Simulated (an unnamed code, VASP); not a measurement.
# CaNb: VASP beside the unnamed code

```
CELL_PARAMETERS angstrom
3.56373 0.00000 0.00000
0.00000 3.56373 0.00000
0.00000 0.00000 3.56373
ATOMIC_POSITIONS crystal
Ca 0.00000 0.00000 0.00000
Nb 0.50000 0.50000 0.50000
```

Alike in both runs: task relaxation of cell and atoms; functional PBE; k mesh 6 × 6 × 6; occupations gaussian, width 0.1 eV; no spin polarisation.

|  | VASP | unnamed code |
| --- | --- | --- |
| version | VASP 6.6.1 | unnamed code |
| potentials or method | VASP PAW PBE potentials, release 64 (Ca_sv, Nb_sv) | scalar-relativistic, plane waves, PAW |
| plane-wave cutoff (eV) | 600 | 420 |
| valence electrons in the cell | 23 | 23 |

```tsv
	VASP	unnamed code	unnamed code less VASP
gap on the k mesh at the Fermi level, each at its own relaxed structure (eV)	none	none	-
relaxed volume (Å³/atom)	24.97	25.02	+0.056
relaxed length of the cell vector where the two differ most in proportion (Å)	3.683	3.685	+0.0027
```

A gap of «none» marks a metal or a gap that the smearing closes.

How long it took:

|  | VASP | unnamed code |
| --- | --- | --- |
| wall time | not given | 3.9 s |
| run on | 1 core | 1 thread |
| processor | Intel Xeon 6975P-C (Granite Rapids) | Intel Xeon Platinum 8375C (Ice Lake) |
| launch command | `mpirun -np 1 vasp_std > vasp.out` | `dft run input.yaml --threads 1 --pin off --max-ram 2560MiB --backend cpu --events-out ev --progress --plain --runs-dir out` |

Each run was timed once on a shared host, so it is rough. The unnamed code's time covers its whole relaxation, of 4 steps. The unnamed code was a development build.
